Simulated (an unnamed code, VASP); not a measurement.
## One calculation of Zn12CO, two programs

```
Zn O C
1.0
     5.23551    0.00000    0.00000
     0.00000    4.80358    0.00000
     0.00000    0.00000   24.14111
Zn O C
12 1 1
Direct
  0.00000 0.75000 0.16569
  0.50000 0.75000 0.16569
  0.25000 0.25000 0.19700
  0.75000 0.25000 0.19700
  0.25000 0.75000 0.25960
  0.75000 0.75000 0.25960
  0.00000 0.25000 0.29275
  0.50000 0.25000 0.29275
  0.00000 0.75000 0.38175
  0.50000 0.75000 0.38175
  0.25000 0.25000 0.38901
  0.75000 0.25000 0.38901
  0.50000 0.25000 0.51328
  0.50000 0.25000 0.56092
```

Alike in both runs: task single point; functional PBE; dispersion D3(BJ); k mesh 5 × 6 × 1; occupations gaussian, width 0.1 eV; no spin polarisation.

|  | VASP | unnamed code |
| --- | --- | --- |
| version | VASP 6.6.1 | unnamed code |
| potentials or method | VASP PAW PBE potentials, release 64 (Zn, O, C) | scalar-relativistic, plane waves, PAW |
| plane-wave cutoff (eV) | 520 | 420 |
| valence electrons in the cell | 154 | 154 |

|  | VASP | unnamed code | unnamed code less VASP |
| --- | --- | --- | --- |
| gap on the k mesh at the Fermi level (eV) | none | none | - |
| rms of the force components (eV/Å) | 0.303 | 0.427 | +0.1241 |
| work function, face that differs most (eV) | 4.15 | 4.17 | +0.026 |

Atom by atom the forces differ by 0.185 eV/Å (rms over components). A gap of «none» marks a metal or a gap that the smearing closes.

Noted on VASP's run: the standard files for N, O and F lose accuracy on very short bonds.

Cost of the runs:

|  | VASP | unnamed code |
| --- | --- | --- |
| wall time | not given | 23 s |
| run on | 1 core | 4 threads |
| processor | Intel Xeon 8259CL | Arm Neoverse V2 |
| launch command | `mpirun -np 1 vasp_std > vasp.out` | `dft run input.yaml --threads 4 --pin off --max-ram 12288MiB --backend cpu --events-out ev --progress --plain --runs-dir out` |

Each run was timed once on a host shared with other jobs, which can slow it. A run may also have computed things that aren't shown. The unnamed code was a development build. These times show the scale of the cost.
